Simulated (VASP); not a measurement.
A run of VASP 6.6.1:

INCAR

```
SYSTEM = Ga4As3N
PREC     = Accurate       ! precision mode
ENCUT    = 700            ! plane-wave cutoff, eV
EDIFF    = 1E-7           ! SCF threshold, eV
ISMEAR   = -1             ! smearing method
SIGMA    = 0.05           ! smearing width, eV
LREAL    = Auto         
LASPH    = .TRUE.         ! aspherical terms in the spheres
NELM     = 120            ! most SCF steps
ALGO     = Normal         ! electronic algorithm
ISIF     = 8              ! what is computed and relaxed
LWAVE    = .FALSE.        ! write WAVECAR
LCHARG   = .FALSE.        ! write CHGCAR
GGA      = PS             ! functional
IBRION   = 2              ! ionic algorithm
NSW      = 100            ! ionic steps
EDIFFG   = -0.03          ! ionic threshold
ISYM     = -1           
GGA_COMPAT= .FALSE.      
NELMIN   = 4            
KPAR     = 1
```

Contents of KPOINTS:

```
explicit points
1
Reciprocal
  0.25000000   0.25000000   0.25000000 1
```

File POSCAR:

```
Ga4As3N
1.0
   10.7390600000      0.0000000000      0.0000000000
    0.0000000000     10.7390600000      0.0000000000
    0.0000000000      0.0000000000     10.7390600000
Ga As N
32 24 8
Direct
    0.0017390000      0.9961020000      0.9989330000
    0.0032790000      0.9988720000      0.4956380000
    0.9960220000      0.5025360000      0.9990300000
    0.9987810000      0.4988990000      0.5007960000
    0.4988160000      0.0020400000      0.9997370000
    0.4969600000      0.0027020000      0.5037450000
    0.5018090000      0.5003010000      0.0008290000
    0.4970730000      0.5005610000      0.4955530000
    0.2477850000      0.2516150000      0.9984920000
    0.2494300000      0.2486040000      0.4992610000
    0.2507910000      0.7526360000      0.0017110000
    0.2485490000      0.7537010000      0.4984400000
    0.7497150000      0.2521630000      0.0008670000
    0.7519290000      0.2514260000      0.5012420000
    0.7494760000      0.7503300000      0.9982600000
    0.7523720000      0.7482330000      0.4995270000
    0.2475840000      0.0015550000      0.2510560000
    0.2501630000      0.9993030000      0.7503240000
    0.2474510000      0.4980900000      0.2479930000
    0.2515590000      0.4982200000      0.7500750000
    0.7469590000      0.0027920000      0.2473460000
    0.7502780000      0.9978980000      0.7497800000
    0.7501170000      0.4980370000      0.2484030000
    0.7463320000      0.4995750000      0.7464780000
    0.9985480000      0.2503320000      0.2465000000
    0.9989020000      0.2485960000      0.7500080000
    0.9991110000      0.7497420000      0.2534360000
    0.9996940000      0.7475720000      0.7506490000
    0.5016310000      0.2531520000      0.2469010000
    0.4993850000      0.2512710000      0.7505760000
    0.4971430000      0.7490780000      0.2502450000
    0.4985980000      0.7512860000      0.7506850000
    0.1240440000      0.1271320000      0.1241260000
    0.1290710000      0.1251870000      0.6240530000
    0.1207700000      0.6247670000      0.6252020000
    0.6255210000      0.1251330000      0.1258860000
    0.6259130000      0.1272250000      0.6233230000
    0.6255690000      0.6249840000      0.1262480000
    0.6250840000      0.6243010000      0.6277880000
    0.3733350000      0.3775150000      0.6243250000
    0.3740170000      0.8717980000      0.1232400000
    0.3771930000      0.8729010000      0.6231590000
    0.8731620000      0.3752050000      0.1239850000
    0.8735590000      0.8751260000      0.6271120000
    0.3750880000      0.1219930000      0.3764570000
    0.3764710000      0.6275050000      0.3746980000
    0.3771340000      0.6208410000      0.8754190000
    0.8766660000      0.1262550000      0.3728760000
    0.8739040000      0.6235580000      0.3747280000
    0.8775360000      0.6265560000      0.8754020000
    0.1253230000      0.3730340000      0.3765690000
    0.1228590000      0.8740260000      0.8724500000
    0.6229010000      0.3775970000      0.3706230000
    0.6257610000      0.3759760000      0.8758550000
    0.6221980000      0.8724700000      0.3785450000
    0.6239680000      0.8777290000      0.8741170000
    0.1267740000      0.6257750000      0.1222410000
    0.3737140000      0.3752970000      0.1268370000
    0.8744070000      0.3732660000      0.6271500000
    0.8766880000      0.8773050000      0.1254970000
    0.3767500000      0.1240670000      0.8744020000
    0.8756060000      0.1227030000      0.8756110000
    0.1242180000      0.3751320000      0.8767410000
    0.1241080000      0.8732660000      0.3755110000
```

Potentials or basis: VASP PAW PBE potentials, release 64 (Ga_d, As, N).

The run is started by

```bash
$ cat potpaw_PBE.64/Ga_d/POTCAR potpaw_PBE.64/As/POTCAR potpaw_PBE.64/N/POTCAR > POTCAR
$ mpirun -np 4 vasp_std > vasp.out
```

Hardware: 4 MPI ranks on Intel(R) Xeon(R) 6975P-C (Granite Rapids) (shared host).

Q: Estimate the wall time of this run.

A: Run time: 110 min on 4 MPI ranks on Intel(R) Xeon(R) 6975P-C (Granite Rapids) (shared host), peak memory 0.74 GiB a rank. Counts: scf iterations 305, k points 1, ion steps 24.
